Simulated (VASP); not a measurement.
CsBr: single point with LDA

CsBr:

```
Cs Br
1.0
     4.32562    0.00000    0.00000
     0.00000    4.32562    0.00000
     0.00000    0.00000    4.32562
Cs Br
1 1
Direct
  0.00000 0.00000 0.00000
  0.50000 0.50000 0.50000
```

```yaml
Program: VASP 6.6.1
Task: single point
Functional: LDA
Potentials_or_basis: VASP PAW LDA potentials, release 64 (Cs_sv, Br)
Cutoff: 500 eV
k_mesh: 6 × 6 × 6
Occupations: fermi-dirac, width 0.05 eV
Spin: no spin polarisation
Dipole_correction: no
Further_INCAR_settings: ALGO = Normal; EDIFF = 1e-06; NBANDS = 15
```

The pressure is -1.9 GPa and the band gap on the k mesh is 4.03 eV (least direct gap 4.04 eV).

Levels at points of the mesh, in eV from the valence-band top:
| k point | band 6 | band 7 | band 8 | band 9 | band 10 | band 11 |
| --- | --- | --- | --- | --- | --- | --- |
| (0.00, 0.00, 0.00) | -0.01 | -0.01 | -0.01 | 4.03 | 4.70 | 4.70 |
| (0.50, 0.00, 0.00) | -1.35 | -0.21 | -0.21 | 5.69 | 6.92 | 7.31 |
| (0.50, 0.50, 0.00) | -0.59 | -0.59 | 0.00 | 4.97 | 5.24 | 7.04 |
| (0.50, 0.50, 0.50) | -1.17 | -1.17 | -1.17 | 8.04 | 8.04 | 8.04 |

It took 23 s on 1 thread of Intel(R) Xeon(R) Platinum 8259CL CPU @ 2.50GHz (Skylake/Cascade Lake), with other jobs on the host, peak memory 0.16 GiB.

Caveat: spin-orbit coupling is left out, which moves the levels of the heavy elements.
